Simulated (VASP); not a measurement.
Set up this calculation in VASP 6.6.1, as the native input.

```yaml
Task: electric field gradients
Functional: PBE
Potentials_or_basis: VASP PAW PBE potentials, release 64 (Cu)
Cutoff: 520 eV
k_mesh: 16 × 16 × 16
Occupations: fermi-dirac, width 0.08 eV
Spin: no spin polarisation
Dipole_correction: no
Further_INCAR_settings: ALGO = Normal; EDIFF = 1e-08; NBANDS = 12
```

The structure of Cu lies in POSCAR:

```
Cu
1.0
   -1.4426151253      1.4426151253      1.4426151253
    1.4426151253     -1.4426151253      1.4426151253
    1.4426151253      1.4426151253     -1.4426151253
Cu
1
Direct
    0.0000000000      0.0000000000      0.0000000000
```

These files were run (other wordings do the same):

INCAR

```
SYSTEM = Cu
ALGO = Normal ; EDIFF = 1E-8
ENCUT = 520 ; GGA = PE
ISIF = 2 ; ISMEAR = -1
LASPH = .True. ; LCHARG = .False.
LEFG = .True. ; LREAL = .False.
LWAVE = .False. ; NBANDS = 12
NELM = 60 ; PREC = Accurate
SIGMA = 0.08
```

KPOINTS

```
k-points
0
Gamma
  16 16 16
  0 0 0
```

Potentials or basis: VASP PAW PBE potentials, release 64 (Cu).

Run with:

```bash
$ cat potpaw_PBE.64/Cu/POTCAR > POTCAR
$ mpirun -np 1 vasp_std > vasp.out
```

It gave:

```yaml
Pressure: 0.5 GPa
```

Caveat: without QUAD_EFG the Cq values of the log hold for a quadrupole moment of 1 mb, not for the nuclei.

It took 32 s on 1 thread of Intel(R) Xeon(R) Platinum 8259CL CPU @ 2.50GHz (Skylake/Cascade Lake), on a shared host, peak memory 0.13 GiB.
